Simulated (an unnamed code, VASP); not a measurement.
**SnO2 in VASP and in the unnamed code**

```
CELL_PARAMETERS angstrom
3.21129 0.00000 0.00000
-1.60565 2.78106 0.00000
0.00000 0.00000 10.33668
ATOMIC_POSITIONS crystal
Sn 0.96248 0.92496 0.50000
Sn 0.03752 0.07504 0.00000
O 0.62868 0.25736 0.40185
O 0.70466 0.40931 0.09815
O 0.29534 0.59069 0.59815
O 0.37132 0.74264 0.90185
```

Change from the starting cell: mode 1 frozen in at +0.000 Å and mode 2 at -0.211 Å (largest displacements).

Alike in both runs: task single point; functional PBE; dispersion D3(BJ); k mesh 12 × 12 × 4; occupations gaussian, width 0.05 eV; no spin polarisation.

|  | VASP | unnamed code |
| --- | --- | --- |
| version | VASP 6.6.1 | unnamed code |
| potentials or method | VASP PAW PBE potentials, release 64 (Sn_d, O) | scalar-relativistic, plane waves, PAW |
| plane-wave cutoff (eV) | 520 | 520 |
| valence electrons in the cell | 52 | 52 |

```csv
,VASP,unnamed code,unnamed code less VASP
gap on the k mesh at the Fermi level (eV),2.08,2.10,+0.023
least direct gap on the mesh (eV),2.44,2.46,+0.015
pressure (GPa),0.5,0.0,-0.58
"traceless stress, the component that is largest in VASP (GPa)",-0.52,-0.17,+0.347
rms of the force components (eV/Å),0.034,0.014,-0.0200
```

Atom by atom the forces differ by 0.027 eV/Å (rms over components).

Time and hardware:

- unnamed code: 53 s of wall time on 2 threads of an Arm Neoverse N1, started by `dft run input.yaml --threads 2 --pin off --max-ram 4096MiB --backend cpu --events-out ev --progress --plain --runs-dir out`.

Each run was timed once on a shared host, so it is rough. A run may also have computed things that aren't shown. The unnamed code was a development build.
